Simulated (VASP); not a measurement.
# Zn5CdS6 (P3m1) in VASP: a series of runs, part 3 of 3

VASP 6.6.1. Earlier steps stand in the parts before.

### Step 5. Relaxation of cell and atoms, PBE

Input file INCAR:

```
SYSTEM = Zn5CdS6
  PREC = Accurate
  ENCUT = 600
  EDIFF = 1E-6
  ISMEAR = 0
  SIGMA = 0.1
  LREAL = .FALSE.
  LASPH = .TRUE.
  NELM = 60
  ALGO = Normal
  ISIF = 3
  LWAVE = .FALSE.
  LCHARG = .FALSE.
  GGA = PE
  IBRION = 2
  NSW = 90
  EDIFFG = -0.04
```

Input file KPOINTS:

```
regular mesh
0
G
  6 6 1
  0 0 0
```

Input file POSCAR:

```
Zn5CdS6
1.0
    3.8406698400      0.0000000000      0.0000000000
   -1.9203349200      3.3261176500      0.0000000000
    0.0000000000      0.0000000000     18.7045247200
Zn Cd S
5 1 6
Direct
    0.3333333300      0.6666666700      0.0000000000
    0.3333333300      0.6666666700      0.6666666700
    0.6666666700      0.3333333300      0.1666666700
    0.6666666700      0.3333333300      0.5000000000
    0.6666666700      0.3333333300      0.8333333300
    0.3333333300      0.6666666700      0.3333333300
    0.3333333300      0.6666666700      0.1250000000
    0.3333333300      0.6666666700      0.4583333300
    0.3333333300      0.6666666700      0.7916666700
    0.6666666700      0.3333333300      0.2916666700
    0.6666666700      0.3333333300      0.6250000000
    0.6666666700      0.3333333300      0.9583333300
```

Potentials or basis: VASP PAW PBE potentials, release 64 (Zn, Cd, S).

Launch:

```bash
$ cat potpaw_PBE.64/Zn/POTCAR potpaw_PBE.64/Cd/POTCAR potpaw_PBE.64/S/POTCAR > POTCAR
$ mpirun -np 1 vasp_std > vasp.out
```

OUTCAR:

```text
SYSTEM = Zn5CdS6
   PREC = Accurate
   ENCUT = 600
   EDIFF = 1E-6
   ISMEAR = 0
   LREAL = .FALSE.
   LASPH = .TRUE.
   NELM = 60
   ISIF = 3
   GGA = PE
   IBRION = 2
   NSW = 90
   EDIFFG = -0.04

 ion  position               nearest neighbor table
   1  0.333  0.667  0.000-   7 2.34  12 2.35  12 2.35  12 2.35
   2  0.333  0.667  0.667-   9 2.34  11 2.35  11 2.35  11 2.35
   3  0.667  0.333  0.167-  10 2.34   7 2.35   7 2.35   7 2.35
   4  0.667  0.333  0.500-  11 2.34   8 2.35   8 2.35   8 2.35
   5  0.667  0.333  0.833-  12 2.34   9 2.35   9 2.35   9 2.35
   6  0.333  0.667  0.333-   8 2.34  10 2.35  10 2.35  10 2.35
   7  0.333  0.667  0.125-   1 2.34   3 2.35   3 2.35   3 2.35
   8  0.333  0.667  0.458-   6 2.34   4 2.35   4 2.35   4 2.35
   9  0.333  0.667  0.792-   2 2.34   5 2.35   5 2.35   5 2.35
  10  0.667  0.333  0.292-   3 2.34   6 2.35   6 2.35   6 2.35
  11  0.667  0.333  0.625-   4 2.34   2 2.35   2 2.35   2 2.35
  12  0.667  0.333  0.958-   5 2.34   1 2.35   1 2.35   1 2.35

  LATTYP: Found a hexagonal cell.
 ALAT       =     3.8406698400
 C/A-ratio  =     4.8701204475

  Lattice vectors:

 A1 = (   3.8406698400,   0.0000000000,   0.0000000000)
 A2 = (  -1.9203349200,   3.3261176500,   0.0000000000)
 A3 = (   0.0000000000,   0.0000000000,  18.7045247200)

Analysis of symmetry for initial positions (statically):
=====================================================================
 Subroutine PRICEL returns:
 Original cell was already a primitive cell.

 Routine SETGRP: Setting up the symmetry group for a
 hexagonal supercell.

 Subroutine GETGRP returns: Found  6 space group operations
 (whereof  6 operations were pure point group operations)
 out of a pool of 24 trial point group operations.

The static configuration has the point symmetry C_3v.

Analysis of symmetry for dynamics (positions and initial velocities):
=====================================================================
 Subroutine PRICEL returns:
[... 134 lines left out ...]
  Thomas-Fermi vector in A             =   2.390085
   LORBIT       =      0    0 simple, 1 ext, 2 COOP (PROOUT), +10 PAW based schemes
   GGA     = PE    functional components
   LHFCALC =     F    Hartree Fock is set to
   AEXX    =    0.0000 exact exchange contribution
   IVDW    =     0    specifies the selected vdW correction
   LEPSILON=     F    determine dielectric tensor
   LRPA    =     F    only Hartree local field effects (RPA)
 conjugate gradient relaxation of ions
 non-spin polarized calculation
 Gauss-broadening in eV      SIGMA  =   0.10
  energy-cutoff  :      600.00
  volume of cell :      238.94
 maximum number of plane-waves:      8049
 NGX is ok and might be reduce to    32

--------------------------------------- Ionic step        1  -------------------------------------------

 number of electron     108.0000032 magnetization

 Free energy of the ion-electron system (eV)
  ---------------------------------------------------
  ext. energy  EPLUGINS =         0.00000000
  ---------------------------------------------------
  free energy    TOTEN  =       -39.53495903 eV

  energy without entropy =      -39.53495903  energy(sigma->0) =      -39.53495903

------------------------ aborting loop because EDIFF is reached ----------------------------------------

  FORCE on cell =-STRESS in cart. coord.  units (eV):
  Direction    XX          YY          ZZ          XY          YZ          ZX
  --------------------------------------------------------------------------------------
  -------------------------------------------------------------------------------------
  Total        7.5342065      7.5342065      9.5364605      0.0000000      0.0000000      0.0000000
  in kB       50.5192438     50.5192439     63.9449918      0.0000000      0.0000000      0.0000000
  external PRESSURE =      54.9944932 kB  Pullay stress =       0.0000000 kB
[... 119 lines left out ...]
  FREE ENERGIE OF THE ION-ELECTRON SYSTEM (eV)
  ---------------------------------------------------
  free  energy   TOTEN  =       -39.9836909933 eV

  energy  without entropy=      -39.9836909933  energy(sigma->0) =      -39.98369099

[... ionic steps 4 to 11 ...]

--------------------------------------- Ionic step       12  -------------------------------------------

 number of electron     107.9999990 magnetization

------------------------ aborting loop because EDIFF is reached ----------------------------------------
[... 87 lines left out ...]
--------------------------------------- Ionic step       14  -------------------------------------------

 number of electron     108.0000005 magnetization

 Free energy of the ion-electron system (eV)
  ---------------------------------------------------
  ext. energy  EPLUGINS =         0.00000000
  ---------------------------------------------------
  free energy    TOTEN  =       -40.16232076 eV

  energy without entropy =      -40.16232076  energy(sigma->0) =      -40.16232076

 E-fermi :   2.3469     XC(G=0):  -9.3998

 val. band max:        1.9090664200   @ k =   0.0000   0.0000   0.0000
 cond. band min:       3.4681232367   @ k =   0.0000   0.0000   0.0000
 fundamental gap:      1.5590568167
 Fermi energy:         2.3468800075

 k-point     1 :       0.0000    0.0000    0.0000
  band No.  band energies     occupation
      1     -11.1767      2.00000
      2     -11.0053      2.00000
      3     -10.8631      2.00000
      4     -10.5841      2.00000
      5     -10.4580      2.00000
      6     -10.2415      2.00000
[... 497 lines left out ...]
  FREE ENERGIE OF THE ION-ELECTRON SYSTEM (eV)
  ---------------------------------------------------
  free  energy   TOTEN  =       -40.1623207637 eV

  energy  without entropy=      -40.1623207637  energy(sigma->0) =      -40.16232076

 reached required accuracy - stopping structural energy minimisation
```

OSZICAR:

```text
N       E                     dE             d eps       ncg     rms          rms(c)
DAV:   1     0.108059196510E+04    0.10806E+04   -0.53285E+04   896   0.219E+03
[... 148 lines left out ...]
DAV:   1    -0.401739716577E+02   -0.12095E-01   -0.64809E-01  1048   0.551E+00    0.904E-01
DAV:   2    -0.401639568283E+02    0.10015E-01   -0.73219E-02  1120   0.296E+00    0.332E-01
DAV:   3    -0.401628405642E+02    0.11163E-02   -0.36669E-03  1024   0.343E-01    0.211E-01
DAV:   4    -0.401624207120E+02    0.41985E-03   -0.38650E-04  1032   0.147E-01    0.917E-02
DAV:   5    -0.401623235632E+02    0.97149E-04   -0.77239E-05  1168   0.224E-01    0.307E-02
DAV:   6    -0.401623195157E+02    0.40475E-05   -0.49446E-05  1136   0.730E-02    0.150E-02
DAV:   7    -0.401623204415E+02   -0.92574E-06   -0.13866E-05  1064   0.350E-02    0.769E-03
DAV:   8    -0.401623207637E+02   -0.32224E-06   -0.12633E-06   560   0.198E-02
  14 F= -.40162321E+02 E0= -.40162321E+02  d E =-.444121E-03
```

It took 26 min on 1 thread of Intel Xeon Platinum 8375C at 2.90GHz (Ice Lake), shared host; peak memory 0.49 GiB.

Results:

* Free energy: -40.1623 eV
* Relaxed volume: 21.18 Å³/atom
* Relaxed cell: a = 3.900 Å, b = 3.900 Å, c = 19.303 Å, α = 90.00°, β = 90.00°, γ = 120.00°
* Space group after relaxing (to 0.1 Å): P3m1 (No. 156)
* Energy gained by relaxing: 52.3 meV/atom
* Ionic steps: 14
* Pressure after relaxing: -0.1 GPa
* Largest force after relaxing: 0.020 eV/Å
* Band gap on the k mesh: 1.56 eV

Forces in eV/Å, atoms in the order of the input:
```
Zn   0.000  0.000  0.005
Zn   0.000  0.000  0.004
Zn   0.000  0.000  0.002
Zn   0.000  0.000 -0.014
Zn   0.000  0.000 -0.010
Cd   0.000  0.000 -0.009
S    0.000  0.000 -0.020
S    0.000  0.000 -0.002
S    0.000  0.000 -0.007
S    0.000  0.000  0.014
S    0.000  0.000  0.018
S    0.000  0.000  0.018
```

Step by step:
| step | energy change (eV) | largest force (eV/Å) | pressure (GPa) | volume (Å³) |
| --- | --- | --- | --- | --- |
| 1 | 0.0000 | 1.9806 | 5.50 | 238.94 |
| 2 | -0.4260 | 0.5595 | -1.90 | 263.36 |
| 3 | -0.4487 | 0.7840 | -0.66 | 258.37 |
| 4 | -0.5053 | 0.4402 | -0.35 | 256.52 |
| 5 | -0.5429 | 0.6172 | 0.26 | 253.63 |
| 6 | -0.5792 | 0.2857 | 0.06 | 253.93 |
| 7 | -0.5891 | 0.2931 | -0.08 | 254.20 |
| 8 | -0.6047 | 0.2234 | 0.01 | 253.80 |
| 9 | -0.6076 | 0.2991 | 0.08 | 253.51 |
| 10 | -0.6211 | 0.1509 | -0.01 | 253.81 |
| 11 | -0.6245 | 0.0967 | -0.08 | 254.05 |
| 12 | -0.6269 | 0.0483 | 0.14 | 253.36 |
| 13 | -0.6269 | 0.0494 | 0.12 | 253.33 |
| 14 | -0.6274 | 0.0201 | -0.11 | 254.21 |

Final structure:
```
CELL_PARAMETERS angstrom
3.89962 0.00000 0.00000
-1.94981 3.37717 0.00000
0.00000 0.00000 19.30279
ATOMIC_POSITIONS crystal
Zn 0.33333 0.66667 0.99581
Zn 0.33333 0.66667 0.67102
Zn 0.66667 0.33333 0.15784
Zn 0.66667 0.33333 0.50876
Zn 0.66667 0.33333 0.83345
Cd 0.33333 0.66667 0.33629
S 0.33333 0.66667 0.11831
S 0.33333 0.66667 0.46865
S 0.33333 0.66667 0.79345
S 0.66667 0.33333 0.27965
S 0.66667 0.33333 0.63102
S 0.66667 0.33333 0.95573
```

### Step 6. The runs side by side

| task | cell | cutoff (eV) | gap on the mesh (eV) | pressure (GPa) | largest force (eV/Å) |
| --- | --- | --- | --- | --- | --- |
| single point | a = 3.841, b = 3.841, c = 18.705 Å, angles 90.0, 90.0, 120.0°, 12 atoms, atomic positions A | 520 | 1.96 | 5.5 | 1.98 |
| single point | a = 3.894, b = 3.894, c = 19.275 Å, angles 90.0, 90.0, 120.0°, 12 atoms, atomic positions B | 520 | 1.58 | 0.2 | 0.03 |
| single point | a = 3.894, b = 3.894, c = 19.277 Å, angles 90.0, 90.0, 120.0°, 12 atoms, atomic positions C | 520 | 1.58 | 0.2 | 0.03 |
| relaxation of cell and atoms | relaxed from a = 3.841, b = 3.841, c = 18.705 Å, angles 90.0, 90.0, 120.0°, 12 atoms, atomic positions A | 600 | 1.56 | -0.1 | 0.02 |

Alike in all rows: level PBE; potentials or basis VASP PAW PBE potentials, release 64 (Zn, Cd, S); no spin polarisation; k mesh 6 × 6 × 1; smearing gaussian 0.1 eV.

Caveats: the cell stands under pressure (at least some runs); forces of over 1 eV/Å act on the atoms, so gaps and moduli don't describe the material at rest (at least some runs).

Absolute energies hang on the potentials; compare differences alone.
